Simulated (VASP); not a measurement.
Write the native input for VASP 6.6.1 that does the following.

```
Task                   : single point
Functional             : PBE
Dispersion             : D3(BJ)
Potentials or basis    : VASP PAW PBE potentials, release 64 (In_d, Zr_sv, Se)
Cutoff                 : 500 eV
k mesh                 : 5 × 5 × 2
Occupations            : fermi-dirac, width 0.0996 eV
Spin                   : no spin polarisation
Dipole correction      : no
Further INCAR settings : ALGO = Normal; EDIFF = 1e-06; NBANDS = 40
```

The structure of ZrInSe lies in POSCAR:

```
ZrInSe
1.0
    3.8433100000      0.0000000000      0.0000000000
    0.0000000000      3.8433100000      0.0000000000
    0.0000000000      0.0000000000      8.5823500000
In Zr Se
2 2 2
Direct
    0.0000000000      0.0000000000      0.0000000000
    0.5000000000      0.5000000000      0.0000000000
    0.0000000000      0.5000000000      0.2680000000
    0.5000000000      0.0000000000      0.7320000000
    0.0000000000      0.5000000000      0.6180000000
    0.5000000000      0.0000000000      0.3820000000
```

The input as run:

INCAR

```
PREC = Accurate
ENCUT = 500
EDIFF = 1E-6
ISMEAR = -1
SIGMA = 0.0996
LREAL = False
LASPH = True
NELM = 120
ALGO = Normal
ISIF = 2
LWAVE = False
LCHARG = False
GGA = PE
IVDW = 12
NBANDS = 40
GGA_COMPAT = False
```

KPOINTS

```
Automatic mesh
0
Gamma
  5 5 2
```

Potentials or basis: VASP PAW PBE potentials, release 64 (In_d, Zr_sv, Se).

Launch:

```bash
$ cat potpaw_PBE.64/In_d/POTCAR potpaw_PBE.64/Zr_sv/POTCAR potpaw_PBE.64/Se/POTCAR > POTCAR
$ mpirun -np 1 vasp_std > vasp.out
```

Results of the run:

```json
{
  "Pressure": "1.7 GPa",
  "Largest force": "2.222 eV/Å",
  "Band gap on the k mesh": "zero (bands 31 and 32 overlap by 1.45 eV)",
  "Dispersion energy per atom": "-0.473 eV"
}
```

Caveat: the k points lie up to 0.37 Å⁻¹ apart, too coarse for converged energies and pressures of a metal; three body term missing; spin-orbit coupling is left out, which moves the levels of the heavy elements; forces of over 1 eV/Å act on the atoms, so gaps and moduli don't describe the material at rest.

It took 86 s on 1 thread of Intel Xeon 8481C, on a shared host, peak memory 0.24 GiB.
